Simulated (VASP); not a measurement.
Set up this calculation in VASP 6.6.1, as the native input.

- Task: single point
- Functional: PBE
- Potentials or basis: VASP PAW PBE potentials, release 64 (Sr_sv, Ti_sv, O)
- Cutoff: 600 eV
- k mesh: 8 × 8 × 8
- Occupations: gaussian, width 0.02 eV
- Spin: no spin polarisation
- Dipole correction: no
- Further INCAR settings: ALGO = Normal; EDIFF = 1e-06; NBANDS = 28

The structure of SrTiO3 lies in POSCAR:

```
SrTiO3
1.0
    3.9052800000      0.0000000000      0.0000000000
    0.0000000000      3.9052800000      0.0000000000
    0.0000000000      0.0000000000      3.9052800000
Sr Ti O
1 1 3
Direct
    0.5000000000      0.5000000000      0.5000000000
    0.0000000000      0.0000000000      0.0000000000
    0.5000000000      0.0000000000      0.0000000000
    0.0000000000      0.5000000000      0.0000000000
    0.0000000000      0.0000000000      0.5000000000
```

The input as run:

INCAR

```
SYSTEM = SrTiO3
ALGO     = Normal         ! electronic algorithm
EDIFF    = 1E-6           ! SCF threshold, eV
ENCUT    = 600            ! plane-wave cutoff, eV
GGA      = PE             ! functional
GGA_COMPAT= .FALSE.      
ISIF     = 2              ! what is computed and relaxed
ISMEAR   = 0              ! smearing method
LASPH    = .TRUE.         ! aspherical terms in the spheres
LCHARG   = .FALSE.        ! write CHGCAR
LREAL    = .FALSE.        ! projectors in reciprocal space
LWAVE    = .FALSE.        ! write WAVECAR
NBANDS   = 28             ! bands
NELM     = 120            ! most SCF steps
PREC     = Accurate       ! precision mode
SIGMA    = 0.02           ! smearing width, eV
```

KPOINTS

```
k-points
0
G
  8 8 8
  0 0 0
```

Potentials or basis: VASP PAW PBE potentials, release 64 (Sr_sv, Ti_sv, O).

Launch:

```bash
$ cat potpaw_PBE.64/Sr_sv/POTCAR potpaw_PBE.64/Ti_sv/POTCAR potpaw_PBE.64/O/POTCAR > POTCAR
$ mpirun -np 1 vasp_std > vasp.out
```

It gave:

```
Pressure               : 4.7 GPa
Band gap on the k mesh : 1.86 eV (least direct gap 2.21 eV)
```

Caveat: the cell stands under pressure.

Run time: 100 s on 1 thread of Oxide Virtual Turin-like Processor, with other jobs on the host, peak memory 0.19 GiB.
